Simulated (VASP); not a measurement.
A run of VASP 6.6.1 is set up as follows.

INCAR

```
SYSTEM = GaP
ALGO = Normal
EDIFF = 1E-6
ENCUT = 500
GGA = PE
GGA_COMPAT = .FALSE.
ISIF = 2
ISMEAR = 0
LASPH = .TRUE.
LCHARG = .FALSE.
LREAL = .FALSE.
LWAVE = .FALSE.
NBANDS = 16
NELM = 120
PREC = Accurate
SIGMA = 0.01
```

KPOINTS

```
k-points
0
G
  8 8 8
  0 0 0
```

POSCAR

```
GaP
1.0
    0.0000000000      2.7525584882      2.7525584882
    2.7525584882      0.0000000000      2.7525584882
    2.7525584882      2.7525584882      0.0000000000
Ga P
1 1
Direct
    0.0000000000      0.0000000000      0.0000000000
    0.7500000000      0.7500000000      0.7500000000
```

Potentials or basis: VASP PAW PBE potentials, release 64 (Ga_d, P).

Run with:

```sh
$ cat potpaw_PBE.64/Ga_d/POTCAR potpaw_PBE.64/P/POTCAR > POTCAR
$ mpirun -np 1 vasp_std > vasp.out
```

Q: What does it give for the pressure?

A: 0.0 GPa.

Q: What does it give for the band gap on the k mesh?

A: 1.58 eV.

A k mesh can miss the band edges.

Timing: the PBE single point behind this (2 atoms in its input) took 16 s of wall time on one MPI rank of Intel Xeon 8259CL. The host was shared with other jobs.
